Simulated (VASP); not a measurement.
# Si (Fd-3m) in VASP: vibrations by perturbation theory with PBE

Aim: the vibrations by perturbation theory of Si with PBE.

Everything below comes from runs of VASP 6.6.1. Logs are shortened: lines on timing, memory, paths and dates and some standing lists are left out, and cuts for length are marked.

### Step 1. The cell of the first run

Symmetry: Fd-3m, No. 227, cubic system. Conventional cell: a = 5.470 Å, b = 5.470 Å, c = 5.470 Å, α = 90.00°, β = 90.00°, γ = 90.00°. Si (site symmetry -43m) has 4 Si at 2.37 Å within 3.1 Å.

### Step 2. Vibrations by perturbation theory, PBE

Input file INCAR:

```
SYSTEM = Si
PREC = Accurate
ENCUT = 500
EDIFF = 1E-8
ISMEAR = 0
SIGMA = 0.01
LREAL = .FALSE.
LASPH = .TRUE.
NELM = 120
ALGO = Normal
ISIF = 2
LWAVE = .FALSE.
LCHARG = .FALSE.
GGA = PE
NBANDS = 11
IBRION = 8
NSW = 1
LEPSILON = .TRUE.
GGA_COMPAT = .FALSE.
```

Input file KPOINTS:

```
Automatic mesh
0
G
  8 8 8
  0 0 0
```

Input file POSCAR:

```
Si
1.0
    0.0000000000      2.7350468771      2.7350468771
    2.7350468771      0.0000000000      2.7350468771
    2.7350468771      2.7350468771      0.0000000000
Si
2
Direct
    0.7500000000      0.7500000000      0.7500000000
    0.5000000000      0.5000000000      0.5000000000
```

Potentials or basis: VASP PAW PBE potentials, release 64 (Si).

Started as:

```
cat potpaw_PBE.64/Si/POTCAR > POTCAR
mpirun -np 1 vasp_std > vasp.out
```

OUTCAR:

```text
SYSTEM = Si
   PREC = Accurate
   ENCUT = 500
   EDIFF = 1E-8
   ISMEAR = 0
   LREAL = .FALSE.
   LASPH = .TRUE.
   NELM = 120
   ISIF = 2
   GGA = PE
   IBRION = 8
   NSW = 1
   LEPSILON = .TRUE.

 ion  position               nearest neighbor table
   1  0.750  0.750  0.750-   2 2.37   2 2.37   2 2.37   2 2.37
   2  0.500  0.500  0.500-   1 2.37   1 2.37   1 2.37   1 2.37

  LATTYP: Found a face centered cubic cell.
 ALAT       =     5.4700937542

  Lattice vectors:

 A1 = (   0.0000000000,   2.7350468771,   2.7350468771)
 A2 = (   2.7350468771,   0.0000000000,   2.7350468771)
 A3 = (   2.7350468771,   2.7350468771,   0.0000000000)

Analysis of symmetry for initial positions (statically):
=====================================================================
 Subroutine PRICEL returns:
 Original cell was already a primitive cell.

 Routine SETGRP: Setting up the symmetry group for a
 face centered cubic supercell.

 Subroutine GETGRP returns: Found 48 space group operations
 (whereof 24 operations were pure point group operations)
 out of a pool of 48 trial point group operations.

The static configuration has the point symmetry T_d .
 The point group associated with its full space group is O_h .

Analysis of symmetry for dynamics (positions and initial velocities):
=====================================================================
 Subroutine PRICEL returns:
 Original cell was already a primitive cell.

 Routine SETGRP: Setting up the symmetry group for a
 face centered cubic supercell.

 Subroutine GETGRP returns: Found 48 space group operations
 (whereof 24 operations were pure point group operations)
 out of a pool of 48 trial point group operations.

The dynamic configuration has the point symmetry T_d .
 The point group associated with its full space group is O_h .

 Subroutine INISYM returns: Found 48 space group operations
 (whereof 24 operations are pure point group operations),
[... 562 lines left out ...]
     0.00550  0.00000  0.00000
     0.00000 -0.00169 -8.67623
     0.00000 -8.67623 -0.00169

 MACROSCOPIC STATIC DIELECTRIC TENSOR (including local field effects in DFT)
 ------------------------------------------------------
          14.148003     0.000000    -0.000000
          -0.000000    14.148003     0.000000
          -0.000000     0.000000    14.148003
 ------------------------------------------------------

 PIEZOELECTRIC TENSOR (including local field effects)  for field in x, y, z        (e  Angst)
          XX          YY          ZZ          XY          YZ          ZX
  --------------------------------------------------------------------------------
  x     0.00000     0.00000     0.00000     0.00000     0.00000    -0.00000
  y    -0.00000    -0.00000     0.00000    -0.00000     0.00000    -0.00000
  z     0.00000     0.00000     0.00000     0.00000    -0.00000     0.00000

 PIEZOELECTRIC TENSOR (including local field effects)  for field in x, y, z        (C/m^2)
          XX          YY          ZZ          XY          YZ          ZX
  --------------------------------------------------------------------------------
  x     0.00000     0.00000     0.00000     0.00000     0.00000    -0.00000
  y    -0.00000    -0.00000     0.00000    -0.00000     0.00000    -0.00000
  z     0.00000     0.00000     0.00000     0.00000    -0.00000     0.00000

 BORN EFFECTIVE CHARGES (including local field effects) (in |e|, cummulative output)
 ---------------------------------------------------------------------------------
 ion    1
    1    -0.00000     0.00000     0.00000
    2    -0.00000    -0.00000    -0.00000
    3     0.00000    -0.00000    -0.00000
 ion    2
    1     0.00000    -0.00000     0.00000
    2     0.00000     0.00000     0.00000
    3     0.00000     0.00000     0.00000

 INTERNAL STRAIN TENSOR FOR ION    2 for displacements in x,y,z  (eV/Angst):
          X           Y           Z          XY          YZ          ZX
  --------------------------------------------------------------------------------
  x    -0.00000     0.00000     0.00000     0.00000     8.67623     0.00000
  y     0.00000     0.00000     0.00000     0.00000     0.00000     8.67623
  z     0.00000     0.00000    -0.00000     8.67623     0.00000     0.00000

 SECOND DERIVATIVES (NOT SYMMETRIZED)
 ------------------------------------
               1X          1Y          1Z          2X          2Y          2Z
  1X   -13.049308    0.000000    0.000000   13.049308    0.000000    0.000000
  1Y     0.000000  -13.049308    0.000000    0.000000   13.049308    0.000000
  1Z     0.000000    0.000000  -13.049308    0.000000    0.000000   13.049308
  2X    13.049308    0.000000    0.000000  -13.049308    0.000000    0.000000
  2Y     0.000000   13.049308    0.000000    0.000000  -13.049308    0.000000
  2Z     0.000000    0.000000   13.049308    0.000000    0.000000  -13.049308

 Eigenvectors and eigenvalues of the dynamical matrix
 ----------------------------------------------------

   1 f  =   15.070312 THz    94.689563 2PiTHz  502.691502 cm-1    62.325775 meV
             X         Y         Z           dx          dy          dz
      4.102570  4.102570  4.102570     0.000000   -0.707107    0.000000
      2.735047  2.735047  2.735047     0.000000    0.707107    0.000000
[... 21 lines left out ...]
   6 f  =    0.000000 THz     0.000000 2PiTHz    0.000000 cm-1     0.000000 meV
             X         Y         Z           dx          dy          dz
      4.102570  4.102570  4.102570     0.000000    0.000000    0.707107
      2.735047  2.735047  2.735047     0.000000    0.000000    0.707107

--------------------------------------------------------------------------------------------------------

 MACROSCOPIC STATIC DIELECTRIC TENSOR IONIC CONTRIBUTION
 ------------------------------------------------------
           0.000000    -0.000000    -0.000000
          -0.000000     0.000000     0.000000
          -0.000000     0.000000     0.000000
 ------------------------------------------------------

 ELASTIC MODULI CONTR FROM IONIC RELAXATION (kBar)
 Direction    XX          YY          ZZ          XY          YZ          ZX
 --------------------------------------------------------------------------------
 XX          -0.0000      0.0000      0.0000      0.0000      0.0000      0.0000
 YY           0.0000     -0.0000      0.0000      0.0000      0.0000     -0.0000
 ZZ           0.0000      0.0000     -0.0000      0.0000      0.0000      0.0000
 XY           0.0000      0.0000      0.0000   -225.8710      0.0000      0.0000
 YZ           0.0000      0.0000      0.0000      0.0000   -225.8710      0.0000
 ZX           0.0000     -0.0000      0.0000      0.0000      0.0000   -225.8710
 --------------------------------------------------------------------------------

 PIEZOELECTRIC TENSOR IONIC CONTR  for field in x, y, z        (C/m^2)
          XX          YY          ZZ          XY          YZ          ZX
  --------------------------------------------------------------------------------
  x    -0.00000    -0.00000     0.00000     0.00000     0.00000    -0.00000
  y    -0.00000     0.00000    -0.00000     0.00000     0.00000     0.00000
  z     0.00000     0.00000    -0.00000     0.00000     0.00000     0.00000
```

Run time: 4.1 min. Hardware: 1 thread of Intel Xeon (Emerald Rapids), shared host; peak memory 0.22 GiB.

Results:

| Property | Result |
| --- | --- |
| Electronic dielectric tensor (diagonal) | 14.15 |
| Born charges (mean of the diagonal) | Si +0.00 e |
| Highest phonon frequency at Γ | 503 cm⁻¹ |

Phonon frequencies in cm⁻¹ (negative: imaginary):
```csv
q point,frequencies
"(0.000, 0.000, 0.000)",0 0 0 503 503 503
```

Electronic dielectric tensor:
```
14.15  0.00  0.00
 0.00 14.15  0.00
 0.00  0.00 14.15
```

Born effective charge tensors (e):
atom 1, Si
```
0.00 0.00 0.00
0.00 0.00 0.00
0.00 0.00 0.00
```
atom 2, Si
```
0.00 0.00 0.00
0.00 0.00 0.00
0.00 0.00 0.00
```
